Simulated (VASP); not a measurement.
# Ra2NCl (R-3m) in VASP: further runs

The runs below take Ra2NCl through relaxation of shape and atoms at fixed volume, single point, with PBE.

Program: VASP 6.6.1. These are calculated values, not measurements. Logs are shortened: lines on timing, memory, paths and dates and some standing lists are left out, and cuts for length are marked.

## 1. The cell of the first run

Symmetry: R-3m, No. 166, trigonal system. Conventional cell: a = 4.247 Å, b = 4.247 Å, c = 23.867 Å, α = 90.00°, β = 90.00°, γ = 120.00°. Ra (site symmetry 3m) has 3 N at 2.89 Å and 3 Cl at 3.46 Å and 3 Ra at 3.93 Å within 4.0 Å. Cl (site symmetry -3m) has 6 Ra at 3.46 Å and 6 Cl at 4.25 Å and 6 N at 4.67 Å within 4.7 Å. Within 3.8 Å of N (site symmetry -3m) lie 6 Ra at 2.89 Å.

## 2. Relaxation of shape and atoms at fixed volume, PBE

The input, INCAR:

```
SYSTEM = Ra2NCl
  ALGO = Normal
  EDIFF = 1E-6
  EDIFFG = -0.01
  ENCUT = 600
  GGA = PE
  IBRION = 2
  ISIF = 4
  ISMEAR = 0
  LASPH = .True.
  LCHARG = .False.
  LREAL = .False.
  LWAVE = .False.
  NELM = 100
  NSW = 60
  PREC = Accurate
  SIGMA = 0.05
```

The input, KPOINTS:

```
k-points
0
Gamma
  10 10 10
  0 0 0
```

The input, POSCAR:

```
Ra2NCl
1.0
    2.1235115693      1.2260099761      7.9558059053
   -2.1235115693      1.2260099761      7.9558059053
    0.0000000000     -2.4520199523      7.9558059053
Ra Cl N
2 1 1
Direct
    0.2311334093      0.2311334093      0.2311334093
    0.7688665907      0.7688665907      0.7688665907
    0.0000000000      0.0000000000      0.0000000000
    0.5000000000      0.5000000000      0.5000000000
```

Potentials or basis: VASP PAW PBE potentials, release 64 (Ra_sv, Cl, N).

On the command line:

```sh
$ cat potpaw_PBE.64/Ra_sv/POTCAR potpaw_PBE.64/Cl/POTCAR potpaw_PBE.64/N/POTCAR > POTCAR
$ mpirun -np 1 vasp_std > vasp.out
```

OUTCAR:

```text
SYSTEM = Ra2NCl
   EDIFF = 1E-6
   EDIFFG = -0.01
   ENCUT = 600
   GGA = PE
   IBRION = 2
   ISIF = 4
   ISMEAR = 0
   LASPH = .True.
   LREAL = .False.
   NELM = 100
   NSW = 60
   PREC = Accurate

 ion  position               nearest neighbor table
   1  0.231  0.231  0.231-
   2  0.769  0.769  0.769-
   3  0.000  0.000  0.000-
   4  0.500  0.500  0.500-

  LATTYP: Found a trigonal (rhomboedric) cell.
 ALAT       =     8.3250975639
 COS(alpha) =     0.8698750442

  Lattice vectors:

 A1 = (   2.1235115693,   1.2260099761,   7.9558059053)
 A2 = (  -2.1235115693,   1.2260099761,   7.9558059053)
 A3 = (   0.0000000000,  -2.4520199523,   7.9558059053)

Analysis of symmetry for initial positions (statically):
=====================================================================
 Subroutine PRICEL returns:
 Original cell was already a primitive cell.

 Routine SETGRP: Setting up the symmetry group for a
 trigonal (rhombohedral) supercell.

 Subroutine GETGRP returns: Found 12 space group operations
 (whereof 12 operations were pure point group operations)
 out of a pool of 12 trial point group operations.

The static configuration has the point symmetry D_3d.

Analysis of symmetry for dynamics (positions and initial velocities):
=====================================================================
 Subroutine PRICEL returns:
 Original cell was already a primitive cell.

 Routine SETGRP: Setting up the symmetry group for a
 trigonal (rhombohedral) supercell.

 Subroutine GETGRP returns: Found 12 space group operations
 (whereof 12 operations were pure point group operations)
 out of a pool of 12 trial point group operations.

The dynamic configuration has the point symmetry D_3d.

 Subroutine INISYM returns: Found 12 space group operations
 (whereof 12 operations are pure point group operations),
 and found     1 'primitive' translations

----------------------------------------------------------------------------------------

                                     Primitive cell

  volume of cell :     124.2751

  direct lattice vectors                    reciprocal lattice vectors
     2.123511569  1.226009976  7.955805905     0.235459042  0.135942341  0.041898123
    -2.123511569  1.226009976  7.955805905    -0.235459042  0.135942341  0.041898123
     0.000000000 -2.452019952  7.955805905     0.000000000 -0.271884683  0.041898123

  length of vectors
     8.325097564  8.325097564  8.325097564     0.275094045  0.275094045  0.275094045

  position of ions in fractional coordinates (direct lattice)
     0.231133409  0.231133409  0.231133409
     0.768866591  0.768866591  0.768866591
     0.000000000  0.000000000  0.000000000
     0.500000000  0.500000000  0.500000000

  ion indices of the primitive-cell ions
   primitive index   ion index
                 1           1
                 2           2
                 3           3
                 4           4

----------------------------------------------------------------------------------------

 KPOINTS: k-points

Automatic generation of k-mesh.
 Grid dimensions read from file:
 generate k-points for:   10   10   10

 Generating k-lattice:

  Cartesian coordinates                     Fractional coordinates (reciprocal lattice)
     0.023545904  0.013594234  0.004189812     0.100000000  0.000000000  0.000000000
    -0.023545904  0.013594234  0.004189812     0.000000000  0.100000000  0.000000000
     0.000000000 -0.027188468  0.004189812    -0.000000000 -0.000000000  0.100000000

  Length of vectors
     0.027509404  0.027509404  0.027509404

  Shift w.r.t. Gamma in fractional coordinates (k-lattice)
     0.000000000  0.000000000  0.000000000

 Subroutine IBZKPT returns following result:
 ===========================================

 Found    116 irreducible k-points:

 Following reciprocal coordinates:
            Coordinates               Weight
  0.000000  0.000000  0.000000      1.000000
  0.100000  0.000000  0.000000      6.000000
  0.200000  0.000000  0.000000      6.000000
  0.300000  0.000000  0.000000      6.000000
  0.400000  0.000000  0.000000      6.000000
  0.500000  0.000000  0.000000      3.000000
[... 16 lines left out ...]
  0.300000  0.300000  0.000000      6.000000
  0.400000  0.300000  0.000000     12.000000
 [... further k-points ...]
   k-points           NKPTS =    116   k-points in BZ     NKDIM =    116   number of bands    NBANDS=     20
   number of dos      NEDOS =    301   number of ions     NIONS =      4
   total plane-waves  NPLWV = 343000
   dimension x,y,z NGX =    70 NGY =   70 NGZ =   70
   dimension x,y,z NGXF=   140 NGYF=  140 NGZF=  140
   ions per type =               2   1   1
   NGX,Y,Z   is equivalent  to a cutoff of  13.98, 13.98, 13.98 a.u.
   NGXF,Y,Z  is equivalent  to a cutoff of  27.96, 27.96, 27.96 a.u.
 SYSTEM =  Ra2NCl
   PREC   = accura    normal or accurate (medium, high low for compatibility)
   ISTART =      0    job   : 0-new  1-cont  2-samecut
[... 91 lines left out ...]
      2     -25.2920      2.00000
      3     -12.1801      2.00000
      4      -8.6779      2.00000
      5      -7.3652      2.00000
      6      -6.9757      2.00000
[... 12 lines left out ...]
     19       7.1757      0.00000
     20       7.5921      0.00000

 k-point     4 :       0.3000    0.0000    0.0000
  band No.  band energies     occupation
      1     -25.3470      2.00000
      2     -25.2843      2.00000
      3     -12.1426      2.00000
      4      -8.7458      2.00000
      5      -7.6487      2.00000
      6      -7.0769      2.00000
[... 12 lines left out ...]
     19       6.9410      0.00000
     20       7.7507      0.00000

 k-point     5 :       0.4000    0.0000    0.0000
  band No.  band energies     occupation
      1     -25.3227      2.00000
      2     -25.2809      2.00000
      3     -12.1134      2.00000
      4      -8.8405      2.00000
      5      -7.7807      2.00000
      6      -7.1510      2.00000
[... 12 lines left out ...]
     19       7.4055      0.00000
     20       8.1978      0.00000

 k-point     6 :       0.5000    0.0000    0.0000
  band No.  band energies     occupation
      1     -25.3116      2.00000
      2     -25.2814      2.00000
      3     -12.1025      2.00000
      4      -8.8885      2.00000
      5      -7.8075      2.00000
      6      -7.1785      2.00000
[... 12 lines left out ...]
     19       7.7403      0.00000
     20       8.6177      0.00000

 k-point     7 :       0.1000    0.1000    0.0000
  band No.  band energies     occupation
      1     -25.3934      2.00000
      2     -25.2996      2.00000
      3     -12.2112      2.00000
      4      -8.6452      2.00000
      5      -7.0325      2.00000
      6      -6.8860      2.00000
[... 12 lines left out ...]
     19       6.8247      0.00000
     20       7.5572      0.00000
[... 277 lines left out ...]
 k-point    20 :      -0.4000    0.2000    0.0000
  band No.  band energies     occupation
      1     -25.3016      2.00000
      2     -25.2828      2.00000
      3     -12.0931      2.00000
      4      -8.8041      2.00000
      5      -7.7262      2.00000
      6      -7.5633      2.00000
[... 12 lines left out ...]
     19       7.4482      0.00000
     20       7.6737      0.00000

 k-point    21 :      -0.3000    0.2000   -0.0000
  band No.  band energies     occupation
      1     -25.3125      2.00000
      2     -25.2805      2.00000
      3     -12.1017      2.00000
      4      -8.7782      2.00000
      5      -7.7464      2.00000
      6      -7.5357      2.00000
[... 12 lines left out ...]
     19       7.3877      0.00000
     20       7.4568      0.00000

 k-point    22 :      -0.2000    0.2000    0.0000
  band No.  band energies     occupation
      1     -25.3340      2.00000
      2     -25.2815      2.00000
      3     -12.1253      2.00000
      4      -8.7459      2.00000
      5      -7.6495      2.00000
      6      -7.4426      2.00000
[... 12 lines left out ...]
     19       7.1078      0.00000
     20       7.3910      0.00000

 k-point    23 :       0.3000    0.3000    0.0000
  band No.  band energies     occupation
      1     -25.3469      2.00000
      2     -25.2845      2.00000
      3     -12.1432      2.00000
      4      -8.7487      2.00000
      5      -7.6082      2.00000
      6      -7.1595      2.00000
[... 12 lines left out ...]
     19       7.3062      0.00000
     20       7.9908      0.00000

 k-point    24 :       0.4000    0.3000    0.0000
  band No.  band energies     occupation
      1     -25.3307      2.00000
      2     -25.2815      2.00000
      3     -12.1237      2.00000
      4      -8.7712      2.00000
      5      -7.7108      2.00000
      6      -7.3186      2.00000
[... 12 lines left out ...]
     19       7.5203      0.00000
     20       8.0744      0.00000

 [... further k-points ...]

------------------------ aborting loop because EDIFF is reached ----------------------------------------

  FORCE on cell =-STRESS in cart. coord.  units (eV):
  Direction    XX          YY          ZZ          XY          YZ          ZX
  --------------------------------------------------------------------------------------
  -------------------------------------------------------------------------------------
  Total        0.0074365      0.0074365     -0.0024801      0.0000000      0.0000000      0.0000000
  in kB        0.0958730      0.0958730     -0.0319738      0.0000000      0.0000000      0.0000000
  external PRESSURE =       0.0532574 kB  Pullay stress =       0.0000000 kB

 VOLUME and BASIS-vectors are now :
 -----------------------------------------------------------------------------
  energy-cutoff  :      600.00
  volume of cell :      124.28
      direct lattice vectors                 reciprocal lattice vectors
     2.123511569  1.226009976  7.955805905     0.235459042  0.135942341  0.041898123
    -2.123511569  1.226009976  7.955805905    -0.235459042  0.135942341  0.041898123
     0.000000000 -2.452019952  7.955805905     0.000000000 -0.271884683  0.041898123

 POSITION                                       TOTAL-FORCE (eV/Angst)
 -----------------------------------------------------------------------------------
      0.00000     -0.00000      5.51656         0.000000     -0.000000      0.009798
      0.00000     -0.00000     18.35086         0.000000      0.000000     -0.009798
      0.00000      0.00000      0.00000         0.000000      0.000000     -0.000000
      0.00000     -0.00000     11.93371         0.000000      0.000000     -0.000000
 -----------------------------------------------------------------------------------
    total drift:                               -0.000000     -0.000000      0.000000

  FREE ENERGIE OF THE ION-ELECTRON SYSTEM (eV)
  ---------------------------------------------------
  free  energy   TOTEN  =       -17.4226656168 eV

  energy  without entropy=      -17.4226656168  energy(sigma->0) =      -17.42266562

 reached required accuracy - stopping structural energy minimisation
```

Run time: 39 min. Hardware: 1 thread of Intel Xeon Platinum 8488C (Sapphire Rapids), shared host; peak memory 1 GiB.

What came out:

```
Free energy                  : -17.4227 eV
Pressure after relaxing      : 0.0 GPa
Largest force after relaxing : 0.010 eV/Å
Band gap on the k mesh       : 0.76 eV (least direct gap 1.07 eV)
```

Forces on the atoms (eV/Å):
```
Ra   0.000  0.000  0.010
Ra   0.000  0.000 -0.010
Cl   0.000  0.000  0.000
N    0.000  0.000  0.000
```

Final structure:
```cif
data_structure
_symmetry_space_group_name_H-M 'P 1'
_symmetry_Int_Tables_number 1
_cell_length_a 8.3251
_cell_length_b 8.3251
_cell_length_c 8.3251
_cell_angle_alpha 29.556
_cell_angle_beta 29.556
_cell_angle_gamma 29.556
_cell_volume 124.28
loop_
_atom_site_label
_atom_site_type_symbol
_atom_site_fract_x
_atom_site_fract_y
_atom_site_fract_z
_atom_site_occupancy
Ra1 Ra 0.23113 0.23113 0.23113 1
Ra2 Ra 0.76887 0.76887 0.76887 1
Cl1 Cl 0.00000 0.00000 0.00000 1
N1 N 0.50000 0.50000 0.50000 1
```

Caveat: the relaxation stopped at its first step, so nothing moved; spin-orbit coupling is left out, which moves the levels of the heavy elements. A k mesh can miss the band edges.

## 3. Single point, PBE

This run uses another cell than the first one, of 38.67 Å³/atom.

The input, INCAR:

```
SYSTEM = Ra2NCl
PREC = Accurate
ENCUT = 520
EDIFF = 1E-6
ISMEAR = 0
SIGMA = 0.05
LREAL = .False.
LASPH = .True.
NELM = 100
ALGO = Normal
ISIF = 2
LWAVE = .False.
LCHARG = .True.
GGA = PE
LELF = .True.
LVHAR = .True.
NBANDS = 24
```

The input, KPOINTS:

```
regular mesh
0
Gamma
  6 6 6
  0 0 0
```

The input, POSCAR:

```
Ra2NCl
1.0
    2.2934919199      1.3241481774      8.4895328036
   -2.2934919199      1.3241481774      8.4895328036
    0.0000000000     -2.6482963547      8.4895328036
Ra Cl N
2 1 1
Direct
    0.2314558200      0.2314558200      0.2314558200
    0.7685441800      0.7685441800      0.7685441800
    0.0000000000      0.0000000000      0.0000000000
    0.5000000000      0.5000000000      0.5000000000
```

Potentials or basis: VASP PAW PBE potentials, release 64 (Ra_sv, Cl, N).

On the command line:

```sh
$ cat potpaw_PBE.64/Ra_sv/POTCAR potpaw_PBE.64/Cl/POTCAR potpaw_PBE.64/N/POTCAR > POTCAR
$ mpirun -np 1 vasp_std > vasp.out
```

Run time: 13 min. Hardware: 1 thread of Intel Xeon Platinum 8375C at 2.90GHz (Ice Lake), shared host; peak memory 0.75 GiB.

It converged, with:

| Item | Value |
| --- | --- |
| Free energy | -16.8312 eV |
| Pressure | -5.1 GPa |
| Largest force | 0.544 eV/Å |
| Band gap on the k mesh | 0.29 eV (least direct gap 0.57 eV) |

Forces in eV/Å, atoms in the order of the input:
```
Ra   0.000  0.000 -0.544
Ra   0.000  0.000  0.544
Cl   0.000  0.000  0.000
N    0.000  0.000  0.000
```

Stress tensor (GPa, compression positive):
```
-4.96  0.00  0.00
 0.00 -4.96  0.00
 0.00  0.00 -5.46
```

Levels at points of the mesh, in eV from the valence-band top:
| k point | band 14 | band 15 | band 16 | band 17 | band 18 | band 19 |
| --- | --- | --- | --- | --- | --- | --- |
| (0.00, 0.00, 0.00) | -0.98 | -0.29 | -0.29 | 0.29 | 2.76 | 3.00 |
| (0.50, 0.00, 0.00) | -0.90 | -0.13 | -0.04 | 1.73 | 2.76 | 3.18 |
| (0.50, 0.50, 0.00) | -0.75 | -0.11 | 0.00 | 1.37 | 2.87 | 3.27 |
| (0.50, 0.50, 0.50) | -1.24 | -0.31 | -0.31 | 1.34 | 2.15 | 2.65 |

Caveat: the cell stands under tension; spin-orbit coupling is left out, which moves the levels of the heavy elements. A k mesh can miss the band edges.

## 4. Single point, PBE

The input, INCAR:

```
PREC = Accurate
ENCUT = 520
EDIFF = 1E-6
ISMEAR = 0
SIGMA = 0.05
LREAL = F
LASPH = T
NELM = 100
ALGO = Normal
ISIF = 2
LWAVE = F
LCHARG = T
GGA = PE
LELF = T
LVHAR = T
NBANDS = 24
```

The input, KPOINTS:

```
Automatic mesh
0
Gamma
  10 10 10
```

The input, POSCAR:

```
Ra2NCl
1.0
    2.1235115693      1.2260099761      7.9558059053
   -2.1235115693      1.2260099761      7.9558059053
    0.0000000000     -2.4520199523      7.9558059053
Ra Cl N
2 1 1
Direct
    0.2311334093      0.2311334093      0.2311334093
    0.7688665907      0.7688665907      0.7688665907
    0.0000000000      0.0000000000      0.0000000000
    0.5000000000      0.5000000000      0.5000000000
```

On the command line:

```sh
$ cat potpaw_PBE.64/Ra_sv/POTCAR potpaw_PBE.64/Cl/POTCAR potpaw_PBE.64/N/POTCAR > POTCAR
$ mpirun -np 1 vasp_std > vasp.out
```

Run time: 30 min. Hardware: 1 thread of Intel Xeon Platinum 8375C at 2.90GHz (Ice Lake), shared host; peak memory 0.82 GiB.

Results (log left out):

| Property | Result |
| --- | --- |
| Free energy | -17.4221 eV |
| Pressure | 0.0 GPa |
| Largest force | 0.009 eV/Å |
| Band gap on the k mesh | 0.76 eV (least direct gap 1.07 eV) |

Forces in eV/Å, atoms in the order of the input:
```
Ra   0.000  0.000  0.009
Ra   0.000  0.000 -0.009
Cl   0.000  0.000  0.000
N    0.000  0.000  0.000
```

Levels at points of the mesh, in eV from the valence-band top:
| k point | band 12 | band 13 | band 14 | band 15 | band 16 | band 17 | band 18 | band 19 | band 20 | band 21 |
| --- | --- | --- | --- | --- | --- | --- | --- | --- | --- | --- |
| (0.00, 0.00, 0.00) | -3.92 | -3.92 | -1.39 | -0.68 | -0.68 | 0.76 | 2.71 | 3.26 | 3.48 | 3.48 |
| (0.50, 0.00, 0.00) | -4.43 | -4.07 | -1.16 | -0.38 | -0.13 | 1.59 | 2.67 | 3.86 | 4.74 | 4.87 |
| (0.50, 0.50, 0.00) | -4.49 | -4.10 | -0.90 | -0.31 | 0.00 | 1.07 | 3.43 | 3.62 | 4.49 | 5.46 |
| (0.50, 0.50, 0.50) | -3.91 | -3.91 | -1.68 | -0.73 | -0.73 | 2.01 | 2.45 | 2.90 | 3.79 | 3.79 |

Caveat: spin-orbit coupling is left out, which moves the levels of the heavy elements.

## 5. The runs side by side

| task | cell | k mesh | cutoff (eV) | gap on the mesh (eV) | pressure (GPa) | largest force (eV/Å) |
| --- | --- | --- | --- | --- | --- | --- |
| relaxation of shape and atoms at fixed volume | relaxed from a = 8.325 Å, angles 29.6°, 4 atoms, atomic positions A | 10 × 10 × 10 | 600 | 0.76 | 0.0 | 0.01 |
| single point | a = 8.893 Å, angles 29.9°, 4 atoms, atomic positions B | 6 × 6 × 6 | 520 | 0.29 | -5.1 | 0.54 |
| single point | a = 8.325 Å, angles 29.6°, 4 atoms, atomic positions A | 10 × 10 × 10 | 520 | 0.76 | 0.0 | 0.01 |

Alike in all rows: level PBE; potentials or basis VASP PAW PBE potentials, release 64 (Ra_sv, Cl, N); no spin polarisation; smearing gaussian 0.05 eV.

Caveats: spin-orbit coupling is left out, which moves the levels of the heavy elements; the relaxation stopped at its first step, so nothing moved (at least some runs); the cell stands under tension (at least some runs).

Absolute energies hang on the potentials; compare differences alone.
